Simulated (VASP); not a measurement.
# PtSe2 (P-3m1) in VASP: single point with r2SCAN+D3(BJ)

Aim: the single point of PtSe2 with r2SCAN+D3(BJ).

Everything below comes from runs of VASP 6.6.1. Logs are shortened: lines on timing, memory, paths and dates and some standing lists are left out, and cuts for length are marked.

## Step 1: The cell of the first run

The structure is trigonal, space group P-3m1 (No. 164). Conventional cell: a = 3.729 Å, b = 3.729 Å, c = 5.228 Å, α = 90.00°, β = 90.00°, γ = 120.00°. Within 3.3 Å of Pt (site symmetry -3m) lie 6 Se at 2.51 Å. Se (site symmetry 3m) has 3 Pt at 2.51 Å and 6 Se at 3.37 to 3.40 Å within 3.5 Å.

## Step 2: Single point, r2SCAN+D3(BJ), collinear spin

The input, POSCAR:

```
PtSe2
1.0
   -3.7293838315      0.0000000000      0.0000000000
    0.0000000000      0.0000000000     -5.2279896570
    0.0000000000     -6.4594822771      0.0000000000
Pt Se
2 4
Direct
    0.0000000000      0.0000000000      0.0000000000
    0.5000000000      0.0000000000      0.5000000000
    0.0000000000     -0.2477898310     -0.3333333333
   -0.5000000000     -0.7522101690     -0.1666666667
    0.5000000000     -0.2477898310      0.1666666667
    0.0000000000     -0.7522101690      0.3333333333
```

The input, INCAR.step1:

```
SYSTEM = PtSe2
PREC = Accurate
ENCUT = 520
ISMEAR = 0
SIGMA = 0.05
LREAL = .False.
LASPH = .True.
NELM = 150
ISPIN = 2
MAGMOM = 1 1 0 0 0 0
LMAXMIX = 4
NBANDS = 35
GGA = PE
ALGO = Normal
EDIFF = 1E-4
LWAVE = .True.
LCHARG = .False.
KPAR = 4
```

The input, INCAR.step2:

```
SYSTEM = PtSe2
PREC = Accurate
ENCUT = 520
EDIFF = 1E-6
ISMEAR = 0
SIGMA = 0.05
LREAL = .False.
LASPH = .True.
NELM = 150
ALGO = Normal
ISIF = 2
LWAVE = .False.
LCHARG = .True.
ISPIN = 2
MAGMOM = 1 1 0 0 0 0
LORBIT = 11
LMAXMIX = 4
METAGGA = R2SCAN
LMIXTAU = .True.
IVDW = 12
VDW_S6 = 1.0
VDW_S8 = 0.78981345
VDW_A1 = 0.49484001
VDW_A2 = 5.73083694
LVHAR = .True.
NBANDS = 35
ISTART = 1
KPAR = 4
```

The input, KPOINTS:

```
regular mesh
0
Gamma
  8 6 4
  0 0 0
```

Potentials or basis: VASP PAW PBE potentials, release 64 (Pt, Se).

On the command line:

```
> cat potpaw_PBE.64/Pt/POTCAR potpaw_PBE.64/Se/POTCAR > POTCAR
> cp INCAR.step1 INCAR
> mpirun -np 4 vasp_std > vasp.out
> cp INCAR.step2 INCAR
> mpirun -np 4 vasp_std > vasp.out
```

OUTCAR:

```text
SYSTEM = PtSe2
   PREC = Accurate
   ENCUT = 520
   EDIFF = 1E-6
   ISMEAR = 0
   LREAL = .False.
   LASPH = .True.
   NELM = 150
   ISIF = 2
   ISPIN = 2
   LORBIT = 11
   METAGGA = R2SCAN
   IVDW = 12
   ISTART = 1
 IVDW          = 12

 ion  position               nearest neighbor table
   1  0.000  0.000  0.000-   3 2.51   6 2.51   5 2.51   4 2.51   4 2.51   5 2.51
   2  0.500  0.000  0.500-   4 2.51   5 2.51   3 2.51   6 2.51   3 2.51   6 2.51
   3  0.000  0.752  0.667-   1 2.51   2 2.51   2 2.51
   4  0.500  0.248  0.833-   2 2.51   1 2.51   1 2.51
   5  0.500  0.752  0.167-   2 2.51   1 2.51   1 2.51
   6  0.000  0.248  0.333-   1 2.51   2 2.51   2 2.51

  LATTYP: Found a simple orthorhombic cell.
 ALAT       =     3.7293838315
 B/A-ratio  =     1.4018373794
 C/A-ratio  =     1.7320508076

  Lattice vectors:

 A1 = (  -3.7293838315,   0.0000000000,   0.0000000000)
 A2 = (   0.0000000000,   0.0000000000,  -5.2279896570)
 A3 = (   0.0000000000,  -6.4594822771,   0.0000000000)

Analysis of symmetry for initial positions (statically):
=====================================================================
 Subroutine PRICEL returns following result:

  LATTYP: Found a hexagonal cell.
 ALAT       =     3.7293838315
 C/A-ratio  =     1.4018373794
[... 12 lines left out ...]
 Subroutine GETGRP returns: Found  4 space group operations
 (whereof  4 operations were pure point group operations)
 out of a pool of  8 trial point group operations.

The static configuration has the point symmetry C_2h.

Analysis of symmetry for dynamics (positions and initial velocities):
=====================================================================
 Subroutine PRICEL returns following result:

  LATTYP: Found a hexagonal cell.
 ALAT       =     3.7293838315
 C/A-ratio  =     1.4018373794
[... 12 lines left out ...]
 Subroutine GETGRP returns: Found  4 space group operations
 (whereof  4 operations were pure point group operations)
 out of a pool of  8 trial point group operations.

The dynamic configuration has the point symmetry C_2h.

Analysis of structural, dynamic, and magnetic symmetry:
=====================================================================
 Subroutine PRICEL returns following result:

  LATTYP: Found a hexagonal cell.
 ALAT       =     3.7293838315
 C/A-ratio  =     1.4018373794
[... 12 lines left out ...]
 Subroutine GETGRP returns: Found  4 space group operations
 (whereof  4 operations were pure point group operations)
 out of a pool of  8 trial point group operations.

The overall configuration has the point symmetry C_2h.

[... 136 lines left out ...]
   NGX = 13   NGY = 19   NGZ = 25

 number of electron      43.9999996 magnetization      -0.0000001

 number of electron      43.9999996 magnetization       0.0000001

 Free energy of the ion-electron system (eV)
  ---------------------------------------------------
  ext. energy  EPLUGINS =         0.00000000
  ---------------------------------------------------
  free energy    TOTEN  =      -162.93460520 eV

  energy without entropy =     -162.93399835  energy(sigma->0) =     -162.93430178

 E-fermi :   5.9720     XC(G=0): -11.0602

 val. band max:        5.8586865111   @ k =   0.0000   0.1667   0.2500
 cond. band min:       6.0060397349   @ k =   0.3750   0.0000   0.0000
 fundamental gap:      0.1473532239
 Fermi energy:         5.9719536212

 spin component 1

 k-point     1 :       0.0000    0.0000    0.0000
  band No.  band energies     occupation
      1     -10.1848      1.00000
      2      -8.3414      1.00000
      3      -8.3152      1.00000
      4      -7.5347      1.00000
      5      -1.5691      1.00000
      6      -1.3801      1.00000
[... 877 lines left out ...]
     33      14.6492      0.00000
     34      15.3539      0.00000

 [... further k-points ...]

 spin component 2

 k-point     1 :       0.0000    0.0000    0.0000
  band No.  band energies     occupation
      1     -10.1848      1.00000
      2      -8.3414      1.00000
      3      -8.3152      1.00000
      4      -7.5347      1.00000
      5      -1.5691      1.00000
      6      -1.3801      1.00000
[... 877 lines left out ...]
     33      14.6492      0.00000
     34      15.3539      0.00000

 [... further k-points ...]

 [bands above 34 left out]

------------------------ aborting loop because EDIFF is reached ----------------------------------------

 Edisp (eV)   -1.29491

 E8    (eV) :    -0.4303

  FORCE on cell =-STRESS in cart. coord.  units (eV):
  Direction    XX          YY          ZZ          XY          YZ          ZX
  --------------------------------------------------------------------------------------
  -------------------------------------------------------------------------------------
  Total       0.10207     0.11923     0.05117     0.00000     0.00352     0.00000
  in kB       1.29854     1.51674     0.65102     0.00000     0.04473     0.00000
  external pressure =        1.16 kB  Pullay stress =        0.00 kB

 VOLUME and BASIS-vectors are now :
 -----------------------------------------------------------------------------
  energy-cutoff  :      520.00
  volume of cell :      125.94
      direct lattice vectors                 reciprocal lattice vectors
    -3.729383831  0.000000000  0.000000000    -0.268140810  0.000000000  0.000000000
     0.000000000  0.000000000 -5.227989657     0.000000000  0.000000000 -0.191278114
     0.000000000 -6.459482277  0.000000000     0.000000000 -0.154811169  0.000000000

 POSITION                                       TOTAL-FORCE (eV/Angst)
 -----------------------------------------------------------------------------------
      0.00000      0.00000      0.00000         0.000000      0.000000      0.000000
     -1.86469     -3.22974      0.00000         0.000000      0.000000      0.000000
      0.00000     -4.30632     -3.93255        -0.000000      0.000033      0.020601
     -1.86469     -5.38290     -1.29544        -0.000000     -0.000033     -0.020601
     -1.86469     -1.07658     -3.93255        -0.000000      0.000033      0.020601
      0.00000     -2.15316     -1.29544         0.000000     -0.000033     -0.020601
 -----------------------------------------------------------------------------------
    total drift:                               -0.000000     -0.000000     -0.000000

  FREE ENERGIE OF THE ION-ELECTRON SYSTEM (eV)
  ---------------------------------------------------
  free  energy   TOTEN  =      -164.2295134879 eV

  energy  without entropy=     -164.2289066415  energy(sigma->0) =     -164.22921006

 total charge

# of ion       s       p       d       tot
------------------------------------------
    1        0.672   0.699   7.990   9.361
    2        0.672   0.699   7.990   9.361
    3        1.483   2.283   0.064   3.829
    4        1.483   2.283   0.064   3.829
    5        1.483   2.283   0.064   3.829
    6        1.483   2.283   0.064   3.829
--------------------------------------------------
tot          7.274  10.529  16.235  34.038

 magnetization (x)

# of ion       s       p       d       tot
------------------------------------------
    1        0.000   0.000   0.000   0.000
    2        0.000   0.000   0.000   0.000
    3        0.000   0.000   0.000   0.000
    4        0.000   0.000   0.000   0.000
    5        0.000   0.000   0.000   0.000
    6        0.000   0.000   0.000   0.000
--------------------------------------------------
tot          0.000   0.000   0.000   0.000
```

Run time: 14 min. Hardware: 4 MPI ranks of Oxide Virtual Turin-like, shared host; peak memory 0.58 GiB.

What came out:

```
Free energy                                           : -164.2295 eV
Pressure                                              : 0.1 GPa
Largest force                                         : 0.021 eV/Å
Band gap on the k mesh                                : zero (filled and empty bands overlap)
Net moment                                            : 0.00 μB per cell
Valence electrons inside the program's atomic spheres : Pt 9.36; Se 3.83
Dispersion energy per atom                            : -0.216 eV
```

Forces on the atoms (eV/Å):
```
Pt   0.000  0.000  0.000
Pt   0.000  0.000  0.000
Se   0.000  0.000  0.021
Se   0.000  0.000 -0.021
Se   0.000  0.000  0.021
Se   0.000  0.000 -0.021
```

Levels at points of the mesh, in eV from the Fermi level:
Spin up:
```csv
k point,band 19,band 20,band 21,band 22,band 23,band 24,band 25,band 26
"(0.00, 0.00, 0.00)",-2.83,-1.20,-1.20,0.14,0.71,1.49,1.49,2.21
"(0.50, 0.00, 0.00)",-2.89,-2.89,-1.20,-1.20,0.16,0.16,0.87,0.87
"(0.00, 0.50, 0.00)",-1.91,-1.64,-1.57,-1.57,1.04,1.55,2.20,2.20
"(0.50, 0.50, 0.00)",-2.85,-2.85,-2.26,-2.26,1.49,1.49,1.49,1.49
"(0.00, 0.00, 0.50)",-1.90,-1.90,-1.41,-1.41,1.24,1.24,1.72,1.72
"(0.50, 0.00, 0.50)",-3.56,-3.56,-3.15,-3.15,0.71,0.71,2.21,2.21
"(0.00, 0.50, 0.50)",-1.61,-1.61,-1.44,-1.44,0.50,0.50,1.18,1.18
"(0.50, 0.50, 0.50)",-2.97,-2.97,-1.64,-1.64,1.04,1.04,1.55,1.55
```
Spin down:
| k point | band 18 | band 19 | band 20 | band 21 | band 22 | band 23 | band 24 | band 25 | band 26 | band 27 |
| --- | --- | --- | --- | --- | --- | --- | --- | --- | --- | --- |
| (0.00, 0.00, 0.00) | -3.15 | -2.83 | -1.20 | -1.20 | 0.14 | 0.71 | 1.49 | 1.49 | 2.21 | 4.16 |
| (0.50, 0.00, 0.00) | -3.24 | -2.89 | -2.89 | -1.20 | -1.20 | 0.16 | 0.16 | 0.87 | 0.87 | 4.53 |
| (0.00, 0.50, 0.00) | -2.97 | -1.91 | -1.64 | -1.57 | -1.57 | 1.04 | 1.55 | 2.20 | 2.20 | 4.54 |
| (0.50, 0.50, 0.00) | -3.26 | -2.85 | -2.85 | -2.26 | -2.26 | 1.49 | 1.49 | 1.49 | 1.49 | 5.92 |
| (0.00, 0.00, 0.50) | -2.29 | -1.90 | -1.90 | -1.41 | -1.41 | 1.24 | 1.24 | 1.72 | 1.72 | 5.10 |
| (0.50, 0.00, 0.50) | -3.62 | -3.56 | -3.56 | -3.15 | -3.15 | 0.71 | 0.71 | 2.21 | 2.21 | 4.88 |
| (0.00, 0.50, 0.50) | -1.79 | -1.61 | -1.61 | -1.44 | -1.44 | 0.50 | 0.50 | 1.18 | 1.18 | 4.70 |
| (0.50, 0.50, 0.50) | -3.42 | -2.97 | -2.97 | -1.64 | -1.64 | 1.04 | 1.04 | 1.55 | 1.55 | 4.54 |

Caveat: the PAW data sets were made with another functional, which shifts forces and pressure a little; spin-orbit coupling is left out, which moves the levels of the heavy elements.

The gap in the log of VASP goes by the Fermi energy; the results here count the filled bands.